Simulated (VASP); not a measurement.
Write the native input for VASP 6.6.1 that does the following.

```
Task                   : single point
Functional             : r2SCAN
Potentials or basis    : VASP PAW PBE potentials, release 64 (Cu_sv_GW, O)
Cutoff                 : 900 eV
k mesh                 : 10 × 10 × 10
Occupations            : fermi-dirac, width 0.05 eV
Spin                   : no spin polarisation
Hubbard terms          : Cu d U = 4.5 eV
Dipole correction      : no
Further INCAR settings : ALGO = Normal; EDIFF = 1e-06; NBANDS = 20
```

CuO:

```xyz
2
Lattice="0.0000 2.3273 2.3273 2.3273 0.0000 2.3273 2.3273 2.3273 0.0000" Properties=species:S:1:pos:R:3 pbc="T T T"
Cu    0.0000    0.0000    0.0000
O     1.1636    1.1636    1.1636
```

These files were run (other wordings do the same):

POSCAR

```
CuO
1.0
    0.0000000000      2.3272527300      2.3272527300
    2.3272527300      0.0000000000      2.3272527300
    2.3272527300      2.3272527300      0.0000000000
Cu O
1 1
Direct
    0.0000000000      0.0000000000      0.0000000000
    0.2500000000      0.2500000000      0.2500000000
```

INCAR.step1

```
SYSTEM = CuO
PREC = Accurate
ENCUT = 900
ISMEAR = -1
SIGMA = 0.05
LREAL = .FALSE.
LASPH = .TRUE.
NELM = 200
LMAXMIX = 4
LDAU = .TRUE.
LDAUTYPE = 2
LDAUL = 2 -1
LDAUU = 4.5 0
LDAUJ = 0 0
NBANDS = 20
GGA = PE
ALGO = Normal
EDIFF = 1E-5
LWAVE = .TRUE.
LCHARG = .FALSE.
GGA_COMPAT = .FALSE.
```

INCAR.step2

```
SYSTEM = CuO
PREC = Accurate
ENCUT = 900
EDIFF = 1E-6
ISMEAR = -1
SIGMA = 0.05
LREAL = .FALSE.
LASPH = .TRUE.
NELM = 200
ALGO = Normal
ISIF = 2
LWAVE = .FALSE.
LCHARG = .FALSE.
LMAXMIX = 4
LDAU = .TRUE.
LDAUTYPE = 2
LDAUL = 2 -1
LDAUU = 4.5 0
LDAUJ = 0 0
LDAUPRINT = 1
METAGGA = R2SCAN
LMIXTAU = .TRUE.
NBANDS = 20
ISTART = 1
GGA_COMPAT = .FALSE.
```

KPOINTS

```
Automatic mesh
0
G
  10 10 10
  0 0 0
```

Potentials or basis: VASP PAW PBE potentials, release 64 (Cu_sv_GW, O).

Run with:

```bash
$ cat potpaw_PBE.64/Cu_sv_GW/POTCAR potpaw_PBE.64/O/POTCAR > POTCAR
$ cp INCAR.step1 INCAR
$ mpirun -np 1 vasp_std > vasp.out
$ cp INCAR.step2 INCAR
$ mpirun -np 1 vasp_std > vasp.out
```

Results of the run:

The pressure is -14.9 GPa and the band gap on the k mesh is zero (an odd number of electrons rules out a gap without spin polarisation).

Caveat: the cell stands under tension; the PAW data sets were made with another functional, which shifts forces and pressure a little; an odd number of electrons without spin polarisation forces a metal; a magnetic or distorted state may lie lower; U without spin polarisation on a metal has little footing.

Run time: 120 s on 1 thread of Intel(R) Xeon(R) Platinum 8488C (Sapphire Rapids), on a shared host, peak memory 0.24 GiB.
